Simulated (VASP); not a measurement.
# Li4ZrN2 (P-42m) in VASP: single point with PBE

Aim: the single point of Li4ZrN2 with PBE.

Program: VASP 6.6.1. These are calculated values, not measurements. Logs are shortened: lines on timing, memory, paths and dates and some standing lists are left out, and cuts for length are marked.

## (1) The cell of the first run

It takes space group P-42m (No. 111, tetragonal). The conventional cell has a = 4.828 Å, b = 4.828 Å, c = 3.377 Å, α = 90.00°, β = 90.00°, γ = 90.00°. Li (site symmetry m) has 2 N at 1.89 Å and 3 Li at 2.18 to 2.48 Å and 1 Zr at 2.41 Å within 2.5 Å. Zr (site symmetry -42m) has 8 Li at 2.41 to 3.19 Å and 8 N at 2.95 Å within 3.2 Å. N (site symmetry 222) has 4 Li at 1.89 Å within 2.5 Å.

The cell was generated, and may not be a known phase.

## (2) Single point, PBE

The input, INCAR:

```
PREC     = Accurate       # precision mode
ENCUT    = 750            # plane-wave cutoff, eV
EDIFF    = 1E-6           # SCF threshold, eV
ISMEAR   = 0              # smearing method
SIGMA    = 0.15           # smearing width, eV
LREAL    = False          # projectors in reciprocal space
LASPH    = True           # aspherical terms in the spheres
NELM     = 120            # most SCF steps
ALGO     = Normal         # electronic algorithm
ISIF     = 2              # what is computed and relaxed
LWAVE    = False          # write WAVECAR
LCHARG   = False          # write CHGCAR
GGA      = PE             # functional
NBANDS   = 26             # bands
GGA_COMPAT= False
```

The input, KPOINTS:

```
regular mesh
0
Gamma
  3 3 3
```

The input, POSCAR:

```
Li4ZrN2
1.0
    4.8278207683      0.0000000000      0.0000000000
    0.0000000000      4.8278207683      0.0000000000
    0.0000000000      0.0000000000      3.3769958933
Li Zr N
4 1 2
Direct
    0.3184894610      0.3184894610      0.3073661932
    0.3184894610      0.6815105390      0.6926338068
    0.6815105390      0.6815105390      0.3073661932
    0.6815105390      0.3184894610      0.6926338068
    0.0000000000      0.0000000000      0.0000000000
    0.0000000000      0.5000000000      0.5000000000
    0.5000000000      0.0000000000      0.5000000000
```

Potentials or basis: VASP PAW PBE potentials, release 64 (Li_sv, Zr_sv, N).

The run is started by

```bash
cat potpaw_PBE.64/Li_sv/POTCAR potpaw_PBE.64/Zr_sv/POTCAR potpaw_PBE.64/N/POTCAR > POTCAR
mpirun -np 1 vasp_std > vasp.out
```

OUTCAR:

```text
PREC = Accurate
   ENCUT = 750
   EDIFF = 1E-6
   ISMEAR = 0
   LREAL = False
   LASPH = True
   NELM = 120
   ISIF = 2
   GGA = PE

 ion  position               nearest neighbor table
   1  0.318  0.318  0.307-   6 1.89   7 1.89   2 2.18   4 2.18   5 2.41   3 2.48   5 3.19
   2  0.318  0.682  0.693-   6 1.89   7 1.89   1 2.18   3 2.18   5 2.41   4 2.48   5 3.19
   3  0.682  0.682  0.307-   6 1.89   7 1.89   2 2.18   4 2.18   5 2.41   1 2.48   5 3.19
   4  0.682  0.318  0.693-   6 1.89   7 1.89   1 2.18   3 2.18   5 2.41   2 2.48   5 3.19
   5  0.000  0.000  0.000-   1 2.41   2 2.41   3 2.41   4 2.41   2 3.19   4 3.19   1 3.19   3 3.19

   6  0.000  0.500  0.500-   1 1.89   2 1.89   3 1.89   4 1.89
   7  0.500  0.000  0.500-   1 1.89   2 1.89   3 1.89   4 1.89

  LATTYP: Found a simple tetragonal cell.
 ALAT       =     4.8278207683
 C/A-ratio  =     0.6994865914

  Lattice vectors:

 A1 = (   4.8278207683,   0.0000000000,   0.0000000000)
 A2 = (   0.0000000000,   4.8278207683,   0.0000000000)
 A3 = (   0.0000000000,   0.0000000000,   3.3769958933)

Analysis of symmetry for initial positions (statically):
=====================================================================
 Subroutine PRICEL returns:
 Original cell was already a primitive cell.

 Routine SETGRP: Setting up the symmetry group for a
 simple tetragonal supercell.

 Subroutine GETGRP returns: Found  8 space group operations
 (whereof  8 operations were pure point group operations)
 out of a pool of 16 trial point group operations.

The static configuration has the point symmetry D_2d.

Analysis of symmetry for dynamics (positions and initial velocities):
=====================================================================
 Subroutine PRICEL returns:
 Original cell was already a primitive cell.

 Routine SETGRP: Setting up the symmetry group for a
 simple tetragonal supercell.

 Subroutine GETGRP returns: Found  8 space group operations
 (whereof  8 operations were pure point group operations)
 out of a pool of 16 trial point group operations.

The dynamic configuration has the point symmetry D_2d.

 Subroutine INISYM returns: Found  8 space group operations
 (whereof  8 operations are pure point group operations),
 and found     1 'primitive' translations

----------------------------------------------------------------------------------------

                                     Primitive cell

  volume of cell :      78.7105

  direct lattice vectors                    reciprocal lattice vectors
     4.827820768  0.000000000  0.000000000     0.207132793  0.000000000  0.000000000
     0.000000000  4.827820768  0.000000000     0.000000000  0.207132793  0.000000000
     0.000000000  0.000000000  3.376995893     0.000000000  0.000000000  0.296121177

  length of vectors
     4.827820768  4.827820768  3.376995893     0.207132793  0.207132793  0.296121177

  position of ions in fractional coordinates (direct lattice)
     0.318489461  0.318489461  0.307366193
     0.318489461  0.681510539  0.692633807
     0.681510539  0.681510539  0.307366193
     0.681510539  0.318489461  0.692633807
     0.000000000  0.000000000  0.000000000
     0.000000000  0.500000000  0.500000000
     0.500000000  0.000000000  0.500000000

  ion indices of the primitive-cell ions
   primitive index   ion index
                 1           1
                 2           2
                 3           3
                 4           4
                 5           5
                 6           6
                 7           7

----------------------------------------------------------------------------------------

 KPOINTS: regular mesh

Automatic generation of k-mesh.
 Grid dimensions read from file:
 generate k-points for:    3    3    3

 Generating k-lattice:

  Cartesian coordinates                     Fractional coordinates (reciprocal lattice)
     0.069044264  0.000000000  0.000000000     0.333333333  0.000000000  0.000000000
     0.000000000  0.069044264  0.000000000     0.000000000  0.333333333  0.000000000
     0.000000000  0.000000000  0.098707059     0.000000000  0.000000000  0.333333333

  Length of vectors
     0.069044264  0.069044264  0.098707059

  Shift w.r.t. Gamma in fractional coordinates (k-lattice)
     0.000000000  0.000000000  0.000000000

 Subroutine IBZKPT returns following result:
 ===========================================

 Found      6 irreducible k-points:

 Following reciprocal coordinates:
            Coordinates               Weight
  0.000000  0.000000  0.000000      1.000000
  0.333333  0.000000  0.000000      4.000000
  0.333333  0.333333  0.000000      4.000000
  0.000000  0.000000  0.333333      2.000000
  0.333333  0.000000  0.333333      8.000000
  0.333333  0.333333  0.333333      8.000000
   k-points           NKPTS =      6   k-points in BZ     NKDIM =      6   number of bands    NBANDS=     26
   number of dos      NEDOS =    301   number of ions     NIONS =      7
   total plane-waves  NPLWV =  69120
   dimension x,y,z NGX =    48 NGY =   48 NGZ =   30
   dimension x,y,z NGXF=    96 NGYF=   96 NGZF=   60
   ions per type =               4   1   2
   NGX,Y,Z   is equivalent  to a cutoff of  16.53, 16.53, 14.77 a.u.
   NGXF,Y,Z  is equivalent  to a cutoff of  33.06, 33.06, 29.54 a.u.
 SYSTEM =  unknown system
   PREC   = accura    normal or accurate (medium, high low for compatibility)
   ISTART =      0    job   : 0-new  1-cont  2-samecut
   ICHARG =      2    charge: 1-file 2-atom 10-const
   ISPIN  =      1    spin polarized calculation?
   LNONCOLLINEAR =      F non collinear calculations
   LSORBIT =      F    spin-orbit coupling
   LASPH  =      T    aspherical Exc in radial PAW
   ENCUT  =  750.0 eV  55.12 Ry    7.42 a.u.  10.78 10.78  7.54*2*pi/ulx,y,z
   NELM   =    120;   NELMIN=  2; NELMDL= -5     # of ELM steps
   EDIFF  = 0.1E-05   stopping-criterion for ELM
   LREAL  =      F    real-space projection
   EDIFFG = 0.1E-04   stopping-criterion for IOM
   NSW    =      0    number of steps for IOM
   IBRION =     -1    ionic relax: 0-MD 1-quasi-New 2-CG
   NFREE  =      0    steps in history (QN), initial steepest desc. (CG)
   ISIF   =      2    stress and relaxation
   ISYM   =      2    0-nonsym 1-usesym 2-fastsym
   POTIM  = 0.5000    time-step for ionic-motion
   TEBEG  =    0.0;   TEEND  =   0.0 temperature during run
   PSTRESS=    0.0 pullay stress
   NELECT =      34.0000    total number of electrons
   NUPDOWN=      -1.0000    fix difference up-down
   EMIN   =  10.00;   EMAX   =-10.00  energy-range for DOS
   EFERMI =   0.00;   METHOD = LEGACY
   ISMEAR =     0;   SIGMA  =   0.15  broadening in eV -4-tet -1-fermi 0-gaus
   EFERMI_NEDOS =   21; number of points for ismear=-14 and -15
   IALGO  =     38    algorithm
   IMIX   =      4    mixing-type and parameters
     AMIX     =   0.40;   BMIX     =  1.00
     AMIX_MAG =   1.60;   BMIX_MAG =  1.00
  volume/ion in A,a.u.               =      11.24        75.88
  Fermi-wavevector in a.u.,A,eV,Ry     =   1.237533  2.338599 20.837166  1.531488
  Thomas-Fermi vector in A             =   2.372096
   LORBIT       =      0    0 simple, 1 ext, 2 COOP (PROOUT), +10 PAW based schemes
   GGA     = PE    functional components
   LHFCALC =     F    Hartree Fock is set to
   AEXX    =    0.0000 exact exchange contribution
   IVDW    =     0    specifies the selected vdW correction
   LEPSILON=     F    determine dielectric tensor
   LRPA    =     F    only Hartree local field effects (RPA)
 non-spin polarized calculation
 Gauss-broadening in eV      SIGMA  =   0.15
  energy-cutoff  :      750.00
  volume of cell :       78.71
 maximum number of plane-waves:      3683
 NGX is ok and might be reduce to    48
   NGX = 21   NGY = 21   NGZ = 15

 number of electron      33.9999997 magnetization

 Free energy of the ion-electron system (eV)
  ---------------------------------------------------
  ext. energy  EPLUGINS =         0.00000000
  ---------------------------------------------------
  free energy    TOTEN  =       -29.83453319 eV

  energy without entropy =      -29.80514110  energy(sigma->0) =      -29.81983714

 E-fermi :   5.3214     XC(G=0): -10.0147

 val. band max:        5.2557158104   @ k =   0.3333   0.0000   0.3333
 cond. band min:       5.4614352215   @ k =   0.3333   0.0000   0.0000
 fundamental gap:      0.2057194111
 Fermi energy:         5.3213965297

 k-point     1 :       0.0000    0.0000    0.0000
  band No.  band energies     occupation
      1     -44.7418      2.00000
      2     -40.3675      2.00000
      3     -40.2365      2.00000
      4     -40.2365      2.00000
      5     -40.1642      2.00000
      6     -22.7371      2.00000
[... 18 lines left out ...]
     25      11.8581      0.00000
     26      12.8637      0.00000

 k-point     2 :       0.3333    0.0000    0.0000
  band No.  band energies     occupation
      1     -44.7416      2.00000
      2     -40.3692      2.00000
      3     -40.2351      2.00000
      4     -40.2350      2.00000
      5     -40.1656      2.00000
      6     -22.7429      2.00000
[... 18 lines left out ...]
     25      11.9971      0.00000
     26      13.2375      0.00000

 k-point     3 :       0.3333    0.3333    0.0000
  band No.  band energies     occupation
      1     -44.7414      2.00000
      2     -40.3672      2.00000
      3     -40.2384      2.00000
      4     -40.2360      2.00000
      5     -40.1635      2.00000
      6     -22.7428      2.00000
[... 18 lines left out ...]
     25      10.9869      0.00000
     26      12.6566      0.00000

 k-point     4 :       0.0000    0.0000    0.3333
  band No.  band energies     occupation
      1     -44.7233      2.00000
      2     -40.3518      2.00000
      3     -40.2347      2.00000
      4     -40.2347      2.00000
      5     -40.1773      2.00000
      6     -22.8759      2.00000
[... 18 lines left out ...]
     25      10.0630      0.00000
     26      10.0630      0.00000

 k-point     5 :       0.3333    0.0000    0.3333
  band No.  band energies     occupation
      1     -44.7231      2.00000
      2     -40.3508      2.00000
      3     -40.2363      2.00000
      4     -40.2310      2.00000
      5     -40.1806      2.00000
      6     -22.8751      2.00000
[... 18 lines left out ...]
     25      11.0317      0.00000
     26      12.1598      0.00000

 k-point     6 :       0.3333    0.3333    0.3333
  band No.  band energies     occupation
      1     -44.7230      2.00000
      2     -40.3469      2.00000
      3     -40.2365      2.00000
      4     -40.2344      2.00000
      5     -40.1809      2.00000
      6     -22.8743      2.00000
[... 18 lines left out ...]
     25      10.5423      0.00000
     26      12.1467      0.00000

------------------------ aborting loop because EDIFF is reached ----------------------------------------

  FORCE on cell =-STRESS in cart. coord.  units (eV):
  Direction    XX          YY          ZZ          XY          YZ          ZX
  --------------------------------------------------------------------------------------
  -------------------------------------------------------------------------------------
  Total        0.2504149      0.2504149     -0.0595236      0.0000000      0.0000000      0.0000000
  in kB        5.0972732      5.0972732     -1.2116217      0.0000000      0.0000000      0.0000000
  external PRESSURE =       2.9943083 kB  Pullay stress =       0.0000000 kB

 VOLUME and BASIS-vectors are now :
 -----------------------------------------------------------------------------
  energy-cutoff  :      750.00
  volume of cell :       78.71
      direct lattice vectors                 reciprocal lattice vectors
     4.827820768  0.000000000  0.000000000     0.207132793  0.000000000  0.000000000
     0.000000000  4.827820768  0.000000000     0.000000000  0.207132793  0.000000000
     0.000000000  0.000000000  3.376995893     0.000000000  0.000000000  0.296121177

 POSITION                                       TOTAL-FORCE (eV/Angst)
 -----------------------------------------------------------------------------------
      1.53761      1.53761      1.03797         0.029615      0.029615      0.003424
      1.53761      3.29021      2.33902         0.029615     -0.029615     -0.003424
      3.29021      3.29021      1.03797        -0.029615     -0.029615      0.003424
      3.29021      1.53761      2.33902        -0.029615      0.029615     -0.003424
      0.00000      0.00000      0.00000         0.000000     -0.000000      0.000000
      0.00000      2.41391      1.68850         0.000000     -0.000000      0.000000
      2.41391      0.00000      1.68850         0.000000     -0.000000      0.000000
 -----------------------------------------------------------------------------------
    total drift:                                0.000000      0.000000      0.000000

  FREE ENERGIE OF THE ION-ELECTRON SYSTEM (eV)
  ---------------------------------------------------
  free  energy   TOTEN  =       -29.8345331922 eV

  energy  without entropy=      -29.8051410954  energy(sigma->0) =      -29.81983714
```

It took 36 s on 1 thread of Intel Xeon (Emerald Rapids), shared host; peak memory 0.25 GiB.

Results:

* Free energy: -29.8345 eV
* Pressure: 0.3 GPa
* Largest force: 0.042 eV/Å
* Band gap on the k mesh: zero (bands 17 and 18 overlap by 0.66 eV)

Forces in eV/Å, atoms in the order of the input:
```
Li   0.030  0.030  0.003
Li   0.030 -0.030 -0.003
Li  -0.030 -0.030  0.003
Li  -0.030  0.030 -0.003
Zr   0.000  0.000  0.000
N    0.000  0.000  0.000
N    0.000  0.000  0.000
```

Caveat: the k points lie up to 0.62 Å⁻¹ apart, too coarse for converged energies and pressures of a metal.

The gap in the log of VASP goes by the Fermi energy; the results here count the filled bands.